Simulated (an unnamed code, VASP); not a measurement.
# MgCdSe2 in VASP and in the unnamed code

```
Mg Cd Se
1.0
     3.87666    0.00000    0.00000
    -1.93833    3.35729    0.00000
     0.00000    0.00000   13.54363
Mg Cd Se
2 2 4
Cartesian
  0.0000 2.2382 3.3859
  1.9383 1.1191 10.1577
  0.0000 0.0000 6.7718
  0.0000 0.0000 0.0000
  0.0000 2.2382 11.8444
  1.9383 1.1191 1.6993
  1.9383 1.1191 5.0726
  0.0000 2.2382 8.4711
```

Alike in both runs: task single point; functional r2SCAN; dispersion rVV10; k mesh 12 × 12 × 2; occupations fermi-dirac, width 0.03 eV; no spin polarisation.

```csv
,VASP,unnamed code
version,VASP 6.6.1,unnamed code
potentials or method,"VASP PAW PBE potentials, release 64 (Mg, Cd, Se)","plane waves, PAW"
plane-wave cutoff (eV),660,500
valence electrons in the cell,52,124
```

The unnamed code gave:

* pressure (GPa): 0.0
* rms of the force components (eV/Å): 0.001

What did VASP give for the same quantities?

Pressure (GPa): 0.2; rms of the force components (eV/Å): 0.026.

VASP's potentials were made for PBE, not for r2SCAN. Atom by atom the forces differ by 0.027 eV/Å (rms over components). VASP's potentials hold 52 valence electrons a cell and the unnamed code's 124, so a difference there can come from the potentials and not from the codes.

How long it took:

|  | VASP | unnamed code |
| --- | --- | --- |
| wall time | not given | 22 s |
| run on | 1 core | 4 threads |
| processor | Intel Xeon 8259CL | Arm Neoverse V1 |
| launch command | `mpirun -np 1 vasp_std > vasp.out` | `dft run input.yaml --threads 4 --pin off --max-ram 4608MiB --backend cpu --events-out ev --progress --plain --runs-dir out` |

Each time is that of a single run on a host shared with other jobs, which can slow it. A run may also have computed things that aren't shown. The unnamed code was a development build.
